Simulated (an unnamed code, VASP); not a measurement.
# Ta4O in VASP and in the unnamed code

```xyz
5
Lattice="3.2547 0.0000 0.0000 0.0000 3.2547 0.0000 0.0000 0.0000 7.3954" Properties=species:S:1:pos:R:3 pbc="T T T"
Ta    0.0000    0.0000    3.6977
Ta    1.6274    1.6274    5.7899
Ta    1.6274    1.6274    1.6054
Ta    0.0000    0.0000    0.0000
O     1.6274    1.6274    3.6977
```

Alike in both runs: task single point; functional PBE; k mesh 16 × 16 × 8; occupations gaussian, width 0.15 eV; no spin polarisation.

|  | VASP | unnamed code |
| --- | --- | --- |
| version | VASP 6.6.1 | unnamed code |
| potentials or method | VASP PAW PBE potentials, release 64 (Ta_pv, O) | scalar-relativistic, plane waves, PAW |
| plane-wave cutoff (eV) | 520 | 420 |
| valence electrons in the cell | 50 | 58 |

|  | VASP | unnamed code | unnamed code less VASP |
| --- | --- | --- | --- |
| gap on the k mesh at the Fermi level (eV) | none | none | - |
| pressure (GPa) | 0.3 | 0.1 | -0.25 |
| traceless stress, the component that is largest in VASP (GPa) | 0.15 | 0.03 | -0.127 |
| rms of the force components (eV/Å) | 0.015 | 0.002 | -0.0129 |

Atom by atom the forces differ by 0.013 eV/Å (rms over components). A gap of «none» marks a metal or a gap that the smearing closes. With one functional, cell and mesh, what is left measures potentials, basis and numerics. VASP's potentials hold 50 valence electrons a cell and the unnamed code's 58, so a difference there can come from the potentials and not from the codes.

Spin-orbit coupling is off throughout.

Time and hardware:

- unnamed code: 36 s of wall time on 1 thread of an Arm Neoverse V2, started by `dft run input.yaml --threads 1 --pin off --max-ram 2560MiB --backend cpu --events-out ev --progress --plain --runs-dir out`.

Each time is that of a single run on a host shared with other jobs, which can slow it. A run may also have computed things that aren't shown. The unnamed code was a development build. These times show the scale of the cost.
